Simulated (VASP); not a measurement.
# Rh (Pm-3m) in VASP: single point with PBEsol

Aim: the single point of Rh with PBEsol.

Everything below comes from runs of VASP 6.6.1. Logs are shortened: lines on timing, memory, paths and dates and some standing lists are left out, and cuts for length are marked.

## Step 1: The cell of the first run

The structure is cubic, space group Pm-3m (No. 221). Conventional cell: a = 4.043 Å, b = 4.043 Å, c = 4.043 Å, α = 90.00°, β = 90.00°, γ = 90.00°. Within 5.3 Å of Rh (site symmetry m-3m) lie 6 Rh at 4.04 Å.

This isn't the form of Rh at room conditions, which is fcc.

## Step 2: Single point, PBEsol

Input file INCAR:

```
SYSTEM = Rh
PREC     = Accurate       ! precision mode
ENCUT    = 500            ! plane-wave cutoff, eV
EDIFF    = 1E-6           ! SCF threshold, eV
ISMEAR   = -1             ! smearing method
SIGMA    = 0.3            ! smearing width, eV
LREAL    = .False.        ! projectors in reciprocal space
LASPH    = .True.         ! aspherical terms in the spheres
NELM     = 120            ! most SCF steps
ALGO     = Normal         ! electronic algorithm
ISIF     = 2              ! what is computed and relaxed
LWAVE    = .False.        ! write WAVECAR
LCHARG   = .False.        ! write CHGCAR
GGA      = PS             ! functional
NBANDS   = 14             ! bands
GGA_COMPAT= .False.
```

Input file KPOINTS:

```
regular mesh
0
Gamma
  6 6 6
  0 0 0
```

Input file POSCAR:

```
Rh
1.0
    4.0427080000      0.0000000000      0.0000000000
    0.0000000000      4.0427080000      0.0000000000
    0.0000000000      0.0000000000      4.0427080000
Rh
1
Direct
    0.5000000000      0.5000000000      0.5000000000
```

Potentials or basis: VASP PAW PBE potentials, release 64 (Rh_pv).

On the command line:

```console
cat potpaw_PBE.64/Rh_pv/POTCAR > POTCAR
mpirun -np 1 vasp_std > vasp.out
```

OUTCAR:

```text
SYSTEM = Rh
   PREC = Accurate
   ENCUT = 500
   EDIFF = 1E-6
   ISMEAR = -1
   LREAL = .False.
   LASPH = .True.
   NELM = 120
   ISIF = 2
   GGA = PS

 ion  position               nearest neighbor table
   1  0.500  0.500  0.500-

  LATTYP: Found a simple cubic cell.
 ALAT       =     4.0427080000

  Lattice vectors:

 A1 = (   4.0427080000,   0.0000000000,   0.0000000000)
 A2 = (   0.0000000000,   4.0427080000,   0.0000000000)
 A3 = (   0.0000000000,   0.0000000000,   4.0427080000)

Analysis of symmetry for initial positions (statically):
=====================================================================
 Subroutine PRICEL returns:
 Original cell was already a primitive cell.

 Routine SETGRP: Setting up the symmetry group for a
 simple cubic supercell.

 Subroutine GETGRP returns: Found 48 space group operations
 (whereof 48 operations were pure point group operations)
 out of a pool of 48 trial point group operations.

The static configuration has the point symmetry O_h .

Analysis of symmetry for dynamics (positions and initial velocities):
=====================================================================
 Subroutine PRICEL returns:
 Original cell was already a primitive cell.

 Routine SETGRP: Setting up the symmetry group for a
 simple cubic supercell.

 Subroutine GETGRP returns: Found 48 space group operations
 (whereof 48 operations were pure point group operations)
 out of a pool of 48 trial point group operations.

The dynamic configuration has the point symmetry O_h .

 Subroutine INISYM returns: Found 48 space group operations
 (whereof 48 operations are pure point group operations),
 and found     1 'primitive' translations

----------------------------------------------------------------------------------------

                                     Primitive cell

  volume of cell :      66.0719

  direct lattice vectors                    reciprocal lattice vectors
     4.042708000  0.000000000  0.000000000     0.247358949  0.000000000  0.000000000
     0.000000000  4.042708000  0.000000000     0.000000000  0.247358949  0.000000000
     0.000000000  0.000000000  4.042708000     0.000000000  0.000000000  0.247358949

  length of vectors
     4.042708000  4.042708000  4.042708000     0.247358949  0.247358949  0.247358949

  position of ions in fractional coordinates (direct lattice)
     0.500000000  0.500000000  0.500000000

  ion indices of the primitive-cell ions
   primitive index   ion index
                 1           1

----------------------------------------------------------------------------------------

 KPOINTS: regular mesh

Automatic generation of k-mesh.
 Grid dimensions read from file:
 generate k-points for:    6    6    6

 Generating k-lattice:

  Cartesian coordinates                     Fractional coordinates (reciprocal lattice)
     0.041226491  0.000000000  0.000000000     0.166666667  0.000000000  0.000000000
     0.000000000  0.041226491  0.000000000     0.000000000  0.166666667  0.000000000
     0.000000000  0.000000000  0.041226491     0.000000000  0.000000000  0.166666667

  Length of vectors
     0.041226491  0.041226491  0.041226491

  Shift w.r.t. Gamma in fractional coordinates (k-lattice)
     0.000000000  0.000000000  0.000000000

 Subroutine IBZKPT returns following result:
 ===========================================

 Found     20 irreducible k-points:

 Following reciprocal coordinates:
            Coordinates               Weight
  0.000000  0.000000  0.000000      1.000000
  0.166667  0.000000  0.000000      6.000000
  0.333333  0.000000  0.000000      6.000000
  0.500000  0.000000  0.000000      3.000000
  0.166667  0.166667  0.000000     12.000000
  0.333333  0.166667  0.000000     24.000000
[... 12 lines left out ...]
  0.500000  0.500000  0.333333      6.000000
  0.500000  0.500000  0.500000      1.000000
   k-points           NKPTS =     20   k-points in BZ     NKDIM =     20   number of bands    NBANDS=     14
   number of dos      NEDOS =    301   number of ions     NIONS =      1
   total plane-waves  NPLWV =  27000
   dimension x,y,z NGX =    30 NGY =   30 NGZ =   30
   dimension x,y,z NGXF=    60 NGYF=   60 NGZF=   60
   ions per type =               1
   NGX,Y,Z   is equivalent  to a cutoff of  12.34, 12.34, 12.34 a.u.
   NGXF,Y,Z  is equivalent  to a cutoff of  24.67, 24.67, 24.67 a.u.
 SYSTEM =  Rh
   PREC   = accura    normal or accurate (medium, high low for compatibility)
   ISTART =      0    job   : 0-new  1-cont  2-samecut
   ICHARG =      2    charge: 1-file 2-atom 10-const
   ISPIN  =      1    spin polarized calculation?
   LNONCOLLINEAR =      F non collinear calculations
   LSORBIT =      F    spin-orbit coupling
   LASPH  =      T    aspherical Exc in radial PAW
   ENCUT  =  500.0 eV  36.75 Ry    6.06 a.u.   7.37  7.37  7.37*2*pi/ulx,y,z
   NELM   =    120;   NELMIN=  2; NELMDL= -5     # of ELM steps
   EDIFF  = 0.1E-05   stopping-criterion for ELM
   LREAL  =      F    real-space projection
   EDIFFG = 0.1E-04   stopping-criterion for IOM
   NSW    =      0    number of steps for IOM
   IBRION =     -1    ionic relax: 0-MD 1-quasi-New 2-CG
   NFREE  =      0    steps in history (QN), initial steepest desc. (CG)
   ISIF   =      2    stress and relaxation
   ISYM   =      2    0-nonsym 1-usesym 2-fastsym
   POTIM  = 0.5000    time-step for ionic-motion
   TEBEG  =    0.0;   TEEND  =   0.0 temperature during run
   PSTRESS=    0.0 pullay stress
   NELECT =      15.0000    total number of electrons
   NUPDOWN=      -1.0000    fix difference up-down
   EMIN   =  10.00;   EMAX   =-10.00  energy-range for DOS
   EFERMI =   0.00;   METHOD = LEGACY
   ISMEAR =    -1;   SIGMA  =   0.30  broadening in eV -4-tet -1-fermi 0-gaus
   EFERMI_NEDOS =   21; number of points for ismear=-14 and -15
   IALGO  =     38    algorithm
   IMIX   =      4    mixing-type and parameters
     AMIX     =   0.40;   BMIX     =  1.00
     AMIX_MAG =   1.60;   BMIX_MAG =  1.00
  volume/ion in A,a.u.               =      66.07       445.88
  Fermi-wavevector in a.u.,A,eV,Ry     =   0.998695  1.887260 13.570338  0.997392
  Thomas-Fermi vector in A             =   2.130936
   LORBIT       =      0    0 simple, 1 ext, 2 COOP (PROOUT), +10 PAW based schemes
   GGA     = PS    functional components
   LHFCALC =     F    Hartree Fock is set to
   AEXX    =    0.0000 exact exchange contribution
   IVDW    =     0    specifies the selected vdW correction
   LEPSILON=     F    determine dielectric tensor
   LRPA    =     F    only Hartree local field effects (RPA)
 non-spin polarized calculation
  energy-cutoff  :      500.00
  volume of cell :       66.07
 maximum number of plane-waves:      1743
 NGX is ok and might be reduce to    30

 number of electron      15.0000010 magnetization

 Free energy of the ion-electron system (eV)
  ---------------------------------------------------
  ext. energy  EPLUGINS =         0.00000000
  ---------------------------------------------------
  free energy    TOTEN  =        -3.11120092 eV

  energy without entropy =       -1.75846345  energy(sigma->0) =       -2.43483218

 E-fermi :  -1.3712     XC(G=0):  -6.2535

 val. band max:       -1.5138299106   @ k =   0.5000   0.5000   0.5000
 cond. band min:      -1.3560918562   @ k =   0.3333   0.1667   0.0000
 fundamental gap:      0.1577380545
 Fermi energy:        -1.3711625396

 k-point     1 :       0.0000    0.0000    0.0000
  band No.  band energies     occupation
      1     -46.1751      2.00000
      2     -46.1751      2.00000
      3     -46.1751      2.00000
      4      -2.8974      1.98773
      5      -2.2787      1.90740
      6      -2.2787      1.90740
      7      -1.6808      1.47460
      8      -1.6808      1.47460
      9      -1.6808      1.47460
     10       6.4896      0.00000
     11       6.4896      0.00000
     12       6.4896      0.00000
     13       8.2068      0.00000
     14       9.0814      0.00000

 k-point     2 :       0.1667    0.0000    0.0000
  band No.  band energies     occupation
      1     -46.1757      2.00000
      2     -46.1750      2.00000
      3     -46.1750      2.00000
      4      -2.6636      1.97344
      5      -2.2650      1.90326
      6      -2.1693      1.86931
      7      -1.7266      1.53160
      8      -1.7266      1.53160
      9      -1.6769      1.46956
     10       4.4629      0.00000
     11       6.7873      0.00000
     12       6.7873      0.00000
     13       8.6431      0.00000
     14       9.2233      0.00000

 k-point     3 :       0.3333    0.0000    0.0000
  band No.  band energies     occupation
      1     -46.1769      2.00000
      2     -46.1750      2.00000
      3     -46.1750      2.00000
      4      -2.3517      1.92666
      5      -2.2372      1.89439
      6      -1.8149      1.62892
      7      -1.8149      1.62892
      8      -1.6691      1.45941
      9      -1.5190      1.24145
     10       2.0811      0.00002
     11       7.5388      0.00000
     12       7.5388      0.00000
     13       9.1681      0.00000
     14       9.6490      0.00000
[... 256 lines left out ...]
 k-point    19 :       0.5000    0.5000    0.3333
  band No.  band energies     occupation
      1     -46.1773      2.00000
      2     -46.1773      2.00000
      3     -46.1766      2.00000
      4      -2.1447      1.85891
      5      -2.0566      1.81524
      6      -2.0566      1.81524
      7      -1.6783      1.47145
      8      -1.5164      1.23752
      9       1.8386      0.00005
     10       3.1429      0.00000
     11       3.1429      0.00000
     12       5.3397      0.00000
     13       5.8056      0.00000
     14       7.9218      0.00000

 k-point    20 :       0.5000    0.5000    0.5000
  band No.  band energies     occupation
      1     -46.1772      2.00000
      2     -46.1772      2.00000
      3     -46.1772      2.00000
      4      -2.1232      1.84921
      5      -2.1232      1.84921
      6      -2.1232      1.84921
      7      -1.5138      1.23340
      8      -1.5138      1.23340
      9       2.8083      0.00000
     10       3.6387      0.00000
     11       3.6387      0.00000
     12       3.6387      0.00000
     13       6.6987      0.00000
     14       7.0331      0.00000

------------------------ aborting loop because EDIFF is reached ----------------------------------------

  FORCE on cell =-STRESS in cart. coord.  units (eV):
  Direction    XX          YY          ZZ          XY          YZ          ZX
  --------------------------------------------------------------------------------------
  -------------------------------------------------------------------------------------
  Total       -1.7916530     -1.7916530     -1.7916530     -0.0000000      0.0000000     -0.0000000
  in kB      -43.4457565    -43.4457565    -43.4457565     -0.0000000      0.0000000     -0.0000000
  external PRESSURE =     -43.4457565 kB  Pullay stress =       0.0000000 kB

 VOLUME and BASIS-vectors are now :
 -----------------------------------------------------------------------------
  energy-cutoff  :      500.00
  volume of cell :       66.07
      direct lattice vectors                 reciprocal lattice vectors
     4.042708000  0.000000000  0.000000000     0.247358949  0.000000000  0.000000000
     0.000000000  4.042708000  0.000000000     0.000000000  0.247358949  0.000000000
     0.000000000  0.000000000  4.042708000     0.000000000  0.000000000  0.247358949

 POSITION                                       TOTAL-FORCE (eV/Angst)
 -----------------------------------------------------------------------------------
      2.02135      2.02135      2.02135         0.000000      0.000000      0.000000
 -----------------------------------------------------------------------------------
    total drift:                                0.000000      0.000000      0.000000

  FREE ENERGIE OF THE ION-ELECTRON SYSTEM (eV)
  ---------------------------------------------------
  free  energy   TOTEN  =        -3.1112009164 eV

  energy  without entropy=       -1.7584634530  energy(sigma->0) =       -2.43483218
```

Run time: 7.2 s. Hardware: 1 thread of Intel Xeon 8481C, shared host; peak memory 0.16 GiB.

What came out:

```yaml
Free_energy: -3.1112 eV
Pressure: -4.3 GPa
Band_gap_on_the_k_mesh: zero (an odd number of electrons rules out a gap without spin polarisation)
```

Caveat: the cell stands under tension; so wide a smearing shifts energies and pressures; the PAW data sets were made with another functional, which shifts forces and pressure a little.

The gap in the log of VASP goes by the Fermi energy; the results here count the filled bands.